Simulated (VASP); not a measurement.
# Na4IN (F-43m) in VASP: a series of runs

Runs on Na4IN. Level: PBE. Tasks: single point.

Program: VASP 6.6.1. These are calculated values, not measurements. Logs are shortened: lines on timing, memory, paths and dates and some standing lists are left out, and cuts for length are marked.

**1. The cell of the first run**

It takes space group F-43m (No. 216, cubic). The conventional cell has a = 8.418 Å, b = 8.418 Å, c = 8.418 Å, α = 90.00°, β = 90.00°, γ = 90.00°. Within 3.9 Å of Na (site symmetry 3m) lie 6 Na at 2.94 to 3.01 Å and 3 N at 3.49 Å and 3 I at 3.49 Å. Within 4.6 Å of I (site symmetry -43m) lie 12 Na at 3.49 Å and 4 N at 3.65 Å. N (site symmetry -43m) has 12 Na at 3.49 Å and 4 I at 3.65 Å within 4.6 Å.

The cell was built from a structure type or drawn by symmetry, and may not be a known phase.

**2. Single point, PBE**

Input file INCAR:

```
SYSTEM = Na4IN
PREC     = Accurate       ! precision mode
ENCUT    = 600            ! plane-wave cutoff, eV
EDIFF    = 1E-6           ! SCF threshold, eV
ISMEAR   = 0              ! smearing method
SIGMA    = 0.15           ! smearing width, eV
LREAL    = .False.        ! projectors in reciprocal space
LASPH    = .True.         ! aspherical terms in the spheres
NELM     = 120            ! most SCF steps
ALGO     = Normal         ! electronic algorithm
ISIF     = 2              ! what is computed and relaxed
LWAVE    = .False.        ! write WAVECAR
LCHARG   = .True.         ! write CHGCAR
GGA      = PE             ! functional
LELF     = .True.         ! ELF
LVHAR    = .True.       
NBANDS   = 29             ! bands
GGA_COMPAT= .False.
```

Input file KPOINTS:

```
regular mesh
0
Gamma
  3 3 3
  0 0 0
```

Input file POSCAR:

```
Na4IN
1.0
    0.0000000000      4.2091672169      4.2091672169
    4.2091672169      0.0000000000      4.2091672169
    4.2091672169      4.2091672169      0.0000000000
Na I N
4 1 1
Direct
    0.8709973486      0.3763342171      0.3763342171
    0.3763342171      0.3763342171      0.3763342171
    0.3763342171      0.8709973486      0.3763342171
    0.3763342171      0.3763342171      0.8709973486
    0.0000000000      0.0000000000      0.0000000000
    0.7500000000      0.7500000000      0.7500000000
```

Potentials or basis: VASP PAW PBE potentials, release 64 (Na_pv, I, N).

On the command line:

```sh
cat potpaw_PBE.64/Na_pv/POTCAR potpaw_PBE.64/I/POTCAR potpaw_PBE.64/N/POTCAR > POTCAR
mpirun -np 1 vasp_std > vasp.out
```

OUTCAR:

```text
SYSTEM = Na4IN
   PREC = Accurate
   ENCUT = 600
   EDIFF = 1E-6
   ISMEAR = 0
   LREAL = .False.
   LASPH = .True.
   NELM = 120
   ISIF = 2
   GGA = PE

 ion  position               nearest neighbor table
   1  0.871  0.376  0.376-
   2  0.376  0.376  0.376-
   3  0.376  0.871  0.376-
   4  0.376  0.376  0.871-
   5  0.000  0.000  0.000-
   6  0.750  0.750  0.750-

  LATTYP: Found a face centered cubic cell.
 ALAT       =     8.4183344338

  Lattice vectors:

 A1 = (   0.0000000000,   4.2091672169,   4.2091672169)
 A2 = (   4.2091672169,   0.0000000000,   4.2091672169)
 A3 = (   4.2091672169,   4.2091672169,   0.0000000000)

Analysis of symmetry for initial positions (statically):
=====================================================================
 Subroutine PRICEL returns:
 Original cell was already a primitive cell.

 Routine SETGRP: Setting up the symmetry group for a
 face centered cubic supercell.

 Subroutine GETGRP returns: Found 24 space group operations
 (whereof 24 operations were pure point group operations)
 out of a pool of 48 trial point group operations.

The static configuration has the point symmetry T_d .

Analysis of symmetry for dynamics (positions and initial velocities):
=====================================================================
 Subroutine PRICEL returns:
 Original cell was already a primitive cell.

 Routine SETGRP: Setting up the symmetry group for a
 face centered cubic supercell.

 Subroutine GETGRP returns: Found 24 space group operations
 (whereof 24 operations were pure point group operations)
 out of a pool of 48 trial point group operations.

The dynamic configuration has the point symmetry T_d .

 Subroutine INISYM returns: Found 24 space group operations
 (whereof 24 operations are pure point group operations),
 and found     1 'primitive' translations

----------------------------------------------------------------------------------------

                                     Primitive cell

  volume of cell :     149.1484

[... 69 lines left out ...]
   ISPIN  =      1    spin polarized calculation?
   LNONCOLLINEAR =      F non collinear calculations
   LSORBIT =      F    spin-orbit coupling
   LASPH  =      T    aspherical Exc in radial PAW
   ENCUT  =  600.0 eV  44.10 Ry    6.64 a.u.  11.89 11.89 11.89*2*pi/ulx,y,z
   NELM   =    120;   NELMIN=  2; NELMDL= -5     # of ELM steps
   EDIFF  = 0.1E-05   stopping-criterion for ELM
   LREAL  =      F    real-space projection
   EDIFFG = 0.1E-04   stopping-criterion for IOM
   NSW    =      0    number of steps for IOM
   IBRION =     -1    ionic relax: 0-MD 1-quasi-New 2-CG
   NFREE  =      0    steps in history (QN), initial steepest desc. (CG)
   ISIF   =      2    stress and relaxation
   ISYM   =      2    0-nonsym 1-usesym 2-fastsym
   POTIM  = 0.5000    time-step for ionic-motion
   TEBEG  =    0.0;   TEEND  =   0.0 temperature during run
   PSTRESS=    0.0 pullay stress
   NELECT =      40.0000    total number of electrons
   NUPDOWN=      -1.0000    fix difference up-down
   EMIN   =  10.00;   EMAX   =-10.00  energy-range for DOS
   EFERMI =   0.00;   METHOD = LEGACY
   ISMEAR =     0;   SIGMA  =   0.15  broadening in eV -4-tet -1-fermi 0-gaus
   EFERMI_NEDOS =   21; number of points for ismear=-14 and -15
   IALGO  =     38    algorithm
   IMIX   =      4    mixing-type and parameters
     AMIX     =   0.40;   BMIX     =  1.00
     AMIX_MAG =   1.60;   BMIX_MAG =  1.00
  volume/ion in A,a.u.               =      24.86       167.75
  Fermi-wavevector in a.u.,A,eV,Ry     =   1.055736  1.995052 15.164760  1.114578
  Thomas-Fermi vector in A             =   2.190945
   LORBIT       =      0    0 simple, 1 ext, 2 COOP (PROOUT), +10 PAW based schemes
   GGA     = PE    functional components
   LHFCALC =     F    Hartree Fock is set to
   AEXX    =    0.0000 exact exchange contribution
   IVDW    =     0    specifies the selected vdW correction
   LEPSILON=     F    determine dielectric tensor
   LRPA    =     F    only Hartree local field effects (RPA)
 non-spin polarized calculation
 Gauss-broadening in eV      SIGMA  =   0.15
  energy-cutoff  :      600.00
  volume of cell :      149.15
 maximum number of plane-waves:      4988
   NGX = 23   NGY = 23   NGZ = 23

 number of electron      40.0000009 magnetization

 Free energy of the ion-electron system (eV)
  ---------------------------------------------------
  ext. energy  EPLUGINS =         0.00000000
  ---------------------------------------------------
  free energy    TOTEN  =       -11.27410183 eV

  energy without entropy =      -11.23407772  energy(sigma->0) =      -11.25408977

 E-fermi :   2.3547     XC(G=0):  -7.9973

 val. band max:        2.2203280689   @ k =   0.3333   0.3333   0.0000
 cond. band min:       2.4876226280   @ k =   0.3333   0.0000   0.0000
 fundamental gap:      0.2672945591
 Fermi energy:         2.3547213430

 k-point     1 :       0.0000    0.0000    0.0000
  band No.  band energies     occupation
      1     -23.3875      2.00000
      2     -23.1982      2.00000
      3     -23.1982      2.00000
      4     -23.1982      2.00000
      5     -23.1011      2.00000
      6     -23.1011      2.00000
[... 117 lines left out ...]
     28       7.8772      0.00000
     29       8.7994      0.00000

------------------------ aborting loop because EDIFF is reached ----------------------------------------

  FORCE on cell =-STRESS in cart. coord.  units (eV):
  Direction    XX          YY          ZZ          XY          YZ          ZX
  --------------------------------------------------------------------------------------
  -------------------------------------------------------------------------------------
  Total        0.2081288      0.2081288      0.2081288     -0.0000000      0.0000000     -0.0000000
  in kB        2.2357553      2.2357553      2.2357553     -0.0000000      0.0000000     -0.0000000
  external PRESSURE =       2.2357553 kB  Pullay stress =       0.0000000 kB

 VOLUME and BASIS-vectors are now :
 -----------------------------------------------------------------------------
  energy-cutoff  :      600.00
  volume of cell :      149.15
      direct lattice vectors                 reciprocal lattice vectors
     0.000000000  4.209167217  4.209167217    -0.118788343  0.118788343  0.118788343
     4.209167217  0.000000000  4.209167217     0.118788343 -0.118788343  0.118788343
     4.209167217  4.209167217  0.000000000     0.118788343  0.118788343 -0.118788343

 POSITION                                       TOTAL-FORCE (eV/Angst)
 -----------------------------------------------------------------------------------
      3.16811      5.25023      5.25023         0.042505     -0.042505     -0.042505
      3.16811      3.16811      3.16811         0.042505      0.042505      0.042505
      5.25023      3.16811      5.25023        -0.042505      0.042505     -0.042505
      5.25023      5.25023      3.16811        -0.042505     -0.042505      0.042505
      0.00000      0.00000      0.00000         0.000000      0.000000      0.000000
      6.31375      6.31375      6.31375        -0.000000      0.000000      0.000000
 -----------------------------------------------------------------------------------
    total drift:                                0.000000      0.000000      0.000000

  FREE ENERGIE OF THE ION-ELECTRON SYSTEM (eV)
  ---------------------------------------------------
  free  energy   TOTEN  =       -11.2741018338 eV

  energy  without entropy=      -11.2340777153  energy(sigma->0) =      -11.25408977
```

OSZICAR:

```text
N       E                     dE             d eps       ncg     rms          rms(c)
DAV:   1     0.376279796043E+03    0.37628E+03   -0.21320E+04   232   0.156E+03
DAV:   2     0.293074388491E+02   -0.34697E+03   -0.33852E+03   232   0.406E+02
DAV:   3    -0.128906611412E+02   -0.42198E+02   -0.41197E+02   294   0.134E+02
DAV:   4    -0.157643069222E+02   -0.28736E+01   -0.28489E+01   267   0.275E+01
DAV:   5    -0.158354555853E+02   -0.71149E-01   -0.71110E-01   297   0.552E+00    0.119E+01
DAV:   6    -0.185696808877E+02   -0.27342E+01   -0.12818E+02   294   0.234E+01    0.190E+01
DAV:   7    -0.114177688795E+02    0.71519E+01   -0.24088E+01   304   0.903E+00    0.281E+00
DAV:   8    -0.114946304552E+02   -0.76862E-01   -0.13701E+00   245   0.321E+00    0.273E+00
DAV:   9    -0.114087056446E+02    0.85925E-01   -0.16065E-01   302   0.976E-01    0.236E+00
DAV:  10    -0.112865329737E+02    0.12217E+00   -0.31202E-01   255   0.229E+00    0.131E+00
DAV:  11    -0.112799548660E+02    0.65781E-02   -0.14123E-01   294   0.704E-01    0.121E+00
DAV:  12    -0.112761119870E+02    0.38429E-02   -0.19489E-02   266   0.324E-01    0.623E-01
DAV:  13    -0.112762636596E+02   -0.15167E-03   -0.18573E-02   274   0.284E-01    0.436E-01
DAV:  14    -0.112746931702E+02    0.15705E-02   -0.36022E-03   294   0.101E-01    0.272E-01
DAV:  15    -0.112740973300E+02    0.59584E-03   -0.36872E-03   308   0.125E-01    0.616E-02
DAV:  16    -0.112741047028E+02   -0.73728E-05   -0.44876E-05   215   0.324E-02    0.290E-02
DAV:  17    -0.112741022767E+02    0.24261E-05   -0.13383E-05   259   0.980E-03    0.928E-03
DAV:  18    -0.112741018338E+02    0.44286E-06   -0.29459E-06   162   0.431E-03
   1 F= -.11274102E+02 E0= -.11254090E+02  d E =-.400241E-01
```

stdout:

```text
POSCAR found type information on POSCAR NaI N
 POSCAR found :  3 types and       6 ions
 scaLAPACK will be used
 LDA part: xc-table for (Slater+PW92), standard interpolation
 POSCAR, INCAR and KPOINTS ok, starting setup
 FFT: planning ... GRIDC
 FFT: planning ... GRID_SOFT
 FFT: planning ... GRID
 WAVECAR not read
 entering main loop
```

It took 21 s on 1 thread of Intel Xeon 6975P-C (Granite Rapids), shared host; peak memory 0.32 GiB.

What came out:

```yaml
Free_energy: -11.2741 eV
Pressure: 0.2 GPa
Largest_force: 0.074 eV/Å
Band_gap_on_the_k_mesh: zero (bands 20 and 21 overlap by 0.31 eV)
```

Forces in eV/Å, atoms in the order of the input:
```
Na   0.043 -0.043 -0.043
Na   0.043  0.043  0.043
Na  -0.043  0.043 -0.043
Na  -0.043 -0.043  0.043
I    0.000  0.000  0.000
N    0.000  0.000  0.000
```

Levels at points of the mesh, in eV from the Fermi level:
```csv
k point,band 16,band 17,band 18,band 19,band 20,band 21,band 22,band 23,band 24,band 25
"(0.00, 0.00, 0.00)",-3.37,-3.37,-1.89,-0.45,-0.45,-0.45,1.90,3.51,3.51,3.51
```

Caveat: the k points lie up to 0.43 Å⁻¹ apart; spin-orbit coupling is left out, which moves the levels of the heavy elements.

**3. Single point, PBE**

This run uses another cell than the first one, of 24.58 Å³/atom.

Input file INCAR:

```
PREC     = Accurate       # precision mode
ENCUT    = 600            # plane-wave cutoff, eV
EDIFF    = 1E-6           # SCF threshold, eV
ISMEAR   = 0              # smearing method
SIGMA    = 0.15           # smearing width, eV
LREAL    = False          # projectors in reciprocal space
LASPH    = True           # aspherical terms in the spheres
NELM     = 120            # most SCF steps
ALGO     = Normal         # electronic algorithm
ISIF     = 2              # what is computed and relaxed
LWAVE    = False          # write WAVECAR
LCHARG   = False          # write CHGCAR
GGA      = PE             # functional
NBANDS   = 29             # bands
GGA_COMPAT= False
```

Input file KPOINTS:

```
regular mesh
0
Gamma
  3 3 3
```

Input file POSCAR:

```
Na4IN
1.0
    0.0000000000      4.1934691495      4.1934691495
    4.1934691495      0.0000000000      4.1934691495
    4.1934691495      4.1934691495      0.0000000000
Na I N
4 1 1
Direct
    0.8731477038      0.8731477038      0.8731477038
    0.8731477038      0.8731477038      0.3805568885
    0.8731477038      0.3805568885      0.8731477038
    0.3805568885      0.8731477038      0.8731477038
    0.2500000000      0.2500000000      0.2500000000
    0.5000000000      0.5000000000      0.5000000000
```

Potentials or basis: VASP PAW PBE potentials, release 64 (Na_pv, I, N).

On the command line:

```sh
cat potpaw_PBE.64/Na_pv/POTCAR potpaw_PBE.64/I/POTCAR potpaw_PBE.64/N/POTCAR > POTCAR
mpirun -np 1 vasp_std > vasp.out
```

It took 18 s on 1 thread of Intel Xeon 6975P-C (Granite Rapids), shared host; peak memory 0.31 GiB.

The run converged. Its results:

- Free energy: -11.2719 eV
- Pressure: 0.4 GPa
- Largest force: 0.013 eV/Å
- Band gap on the k mesh: zero (bands 20 and 21 overlap by 0.32 eV)

Forces on the atoms (eV/Å):
```
Na  -0.008 -0.008 -0.008
Na   0.008  0.008 -0.008
Na   0.008 -0.008  0.008
Na  -0.008  0.008  0.008
I    0.000  0.000  0.000
N    0.000  0.000  0.000
```

Levels at points of the mesh, in eV from the Fermi level:
```tsv
k point	band 17	band 18	band 19	band 20	band 21	band 22	band 23	band 24
(0.00, 0.00, 0.00)	-3.40	-1.89	-0.46	-0.46	-0.46	1.92	3.53	3.53
```

Caveat: the k points lie up to 0.43 Å⁻¹ apart; spin-orbit coupling is left out, which moves the levels of the heavy elements.

**4. Single point, PBE**

This run uses another cell than the first one, of 24.78 Å³/atom.

Input file INCAR:

```
ALGO = Normal ; EDIFF = 1E-6
ENCUT = 600 ; GGA = PE
GGA_COMPAT = F ; ISIF = 2
ISMEAR = 0 ; LASPH = T
LCHARG = F ; LREAL = F
LWAVE = F ; NBANDS = 29
NELM = 120 ; PREC = Accurate
SIGMA = 0.15
```

Input file KPOINTS:

```
k-points
0
Gamma
  3 3 3
```

Input file POSCAR:

```
Na4IN
1.0
    0.0000000000      4.2047131436      4.2047131436
    4.2047131436      0.0000000000      4.2047131436
    4.2047131436      4.2047131436      0.0000000000
Na I N
4 1 1
Direct
    0.1223740291      0.6258753236      0.6258753236
    0.6258753236      0.1223740291      0.6258753236
    0.6258753236      0.6258753236      0.1223740291
    0.6258753236      0.6258753236      0.6258753236
    0.2500000000      0.2500000000      0.2500000000
    0.0000000000      0.0000000000      0.0000000000
```

On the command line:

```sh
cat potpaw_PBE.64/Na_pv/POTCAR potpaw_PBE.64/I/POTCAR potpaw_PBE.64/N/POTCAR > POTCAR
mpirun -np 1 vasp_std > vasp.out
```

Run time: 19 s. Hardware: 1 thread of Intel Xeon 6975P-C (Granite Rapids), shared host; peak memory 0.31 GiB.

Results (log left out):

* Free energy: -11.2706 eV
* Pressure: 0.3 GPa
* Largest force: 0.126 eV/Å
* Band gap on the k mesh: zero (bands 20 and 21 overlap by 0.32 eV)

Forces on the atoms (eV/Å):
```
Na   0.073 -0.073 -0.073
Na  -0.073  0.073 -0.073
Na  -0.073 -0.073  0.073
Na   0.073  0.073  0.073
I    0.000  0.000  0.000
N    0.000  0.000  0.000
```

Levels at points of the mesh, in eV from the Fermi level:
```csv
k point,band 16,band 17,band 18,band 19,band 20,band 21,band 22,band 23,band 24,band 25
"(0.00, 0.00, 0.00)",-3.39,-3.39,-1.89,-0.45,-0.45,-0.45,1.91,3.52,3.52,3.52
```

Caveat: the k points lie up to 0.43 Å⁻¹ apart; spin-orbit coupling is left out, which moves the levels of the heavy elements.

**5. Single point, PBE**

This run uses another cell than the first one, of 24.62 Å³/atom.

Input file INCAR:

```
SYSTEM = Na4IN
PREC = Accurate
ENCUT = 600
EDIFF = 1E-6
ISMEAR = 0
SIGMA = 0.15
LREAL = .FALSE.
LASPH = .TRUE.
NELM = 120
ALGO = Normal
ISIF = 2
LWAVE = .FALSE.
LCHARG = .FALSE.
GGA = PE
NBANDS = 29
GGA_COMPAT = .FALSE.
```

Input file KPOINTS:

```
Automatic mesh
0
G
  3 3 3
  0 0 0
```

Input file POSCAR:

```
Na4IN
1.0
    0.0000000000      4.1955141906      4.1955141906
    4.1955141906      0.0000000000      4.1955141906
    4.1955141906      4.1955141906      0.0000000000
Na I N
4 1 1
Direct
    0.6232071465      0.6232071465      0.1303785604
    0.6232071465      0.1303785604      0.6232071465
    0.1303785604      0.6232071465      0.6232071465
    0.6232071465      0.6232071465      0.6232071465
    0.0000000000      0.0000000000      0.0000000000
    0.2500000000      0.2500000000      0.2500000000
```

On the command line:

```sh
cat potpaw_PBE.64/Na_pv/POTCAR potpaw_PBE.64/I/POTCAR potpaw_PBE.64/N/POTCAR > POTCAR
mpirun -np 1 vasp_std > vasp.out
```

It took 19 s on 1 thread of Intel Xeon 6975P-C (Granite Rapids), shared host; peak memory 0.31 GiB.

The run converged. Its results:

- Free energy: -11.2723 eV
- Pressure: 0.4 GPa
- Largest force: 0.020 eV/Å
- Band gap on the k mesh: zero (bands 20 and 21 overlap by 0.32 eV)

Forces in eV/Å, atoms in the order of the input:
```
Na   0.012  0.012 -0.012
Na   0.012 -0.012  0.012
Na  -0.012  0.012  0.012
Na  -0.012 -0.012 -0.012
I    0.000  0.000  0.000
N    0.000  0.000  0.000
```

Levels at points of the mesh, in eV from the Fermi level:
| k point | band 18 | band 19 | band 20 | band 21 | band 22 | band 23 |
| --- | --- | --- | --- | --- | --- | --- |
| (0.00, 0.00, 0.00) | -1.89 | -0.46 | -0.46 | -0.46 | 1.92 | 3.53 |

Caveat: the k points lie up to 0.43 Å⁻¹ apart; spin-orbit coupling is left out, which moves the levels of the heavy elements.

[end of part 1 of 2]
